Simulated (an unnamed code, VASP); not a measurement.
One calculation of BiTe, two programs

Contents of POSCAR:

```
BiTe
1.0
    3.9041326898      0.0000000000      0.0000000000
    0.0000000000      3.9041326898      0.0000000000
    0.0000000000      0.0000000000      3.9041326898
Bi Te
1 1
Direct
    0.0000000000      0.0000000000      0.0000000000
    0.5000000000      0.5000000000      0.5000000000
```

INCAR.step1

```
SYSTEM = BiTe
PREC = Accurate
ENCUT = 520
ISMEAR = 0
SIGMA = 0.05
LREAL = .False.
LASPH = .True.
NELM = 80
NBANDS = 18
GGA = PE
ALGO = Normal
EDIFF = 1E-4
LWAVE = .True.
LCHARG = .False.
```

INCAR.step2

```
SYSTEM = BiTe
PREC = Accurate
ENCUT = 520
EDIFF = 1E-6
ISMEAR = 0
SIGMA = 0.05
LREAL = .False.
LASPH = .True.
NELM = 80
ALGO = Normal
ISIF = 2
LWAVE = .False.
LCHARG = .True.
METAGGA = R2SCAN
LMIXTAU = .True.
LELF = .True.
LVHAR = .True.
NBANDS = 18
ISTART = 1
```

KPOINTS

```
regular mesh
0
Gamma
  10 10 10
  0 0 0
```

Input for the unnamed code:

```yaml
crystal:
  lattice:
    - [3.9041326898, 0.0, 0.0]
    - [0.0, 3.9041326898, 0.0]
    - [0.0, 0.0, 3.9041326898]
  atoms:
    - { symbol: Bi, position: [0.0, 0.0, 0.0] }
    - { symbol: Te, position: [0.5, 0.5, 0.5] }
basis:
  ecutwfc: 500
  ecutrho_ratio: 4
kpoints:
  mp_grid: { grid: [10, 10, 10] }
hamiltonian:
  xc: r2scan
scf:
  occupations: { method: gaussian, width: 0.05 }
output:
  forces: true
  stress: true
  eigenvalues: true
```

Alike in both runs: task single point; functional r2SCAN; k mesh 10 × 10 × 10; occupations gaussian, width 0.05 eV; no spin polarisation.

```csv
,VASP,unnamed code
version,VASP 6.6.1,unnamed code
potentials or method,"VASP PAW PBE potentials, release 64 (Bi_d, Te)","scalar-relativistic, plane waves, PAW"
plane-wave cutoff (eV),520,500
valence electrons in the cell,21,31
```

|  | VASP | unnamed code | unnamed code less VASP |
| --- | --- | --- | --- |
| gap on the k mesh at the Fermi level (eV) | none | none | - |
| pressure (GPa) | 0.0 | 0.0 | +0.01 |

VASP's potentials were made for PBE, not for r2SCAN. A gap of «none» marks a metal or a gap that the smearing closes. VASP's potentials hold 21 valence electrons a cell and the unnamed code's 31, so a difference there can come from the potentials and not from the codes.

Spin-orbit coupling is off throughout.

Cost of the runs:

- unnamed code: 3.9 s of wall time on 2 threads of an Arm Neoverse V2, started by `dft run input.yaml --threads 2 --pin off --max-ram 2662MiB --backend cpu --events-out ev --progress --plain --runs-dir out`.

Each run was timed once on a host shared with other jobs, which can slow it. A time includes anything else that the run computed. The unnamed code was a development build.
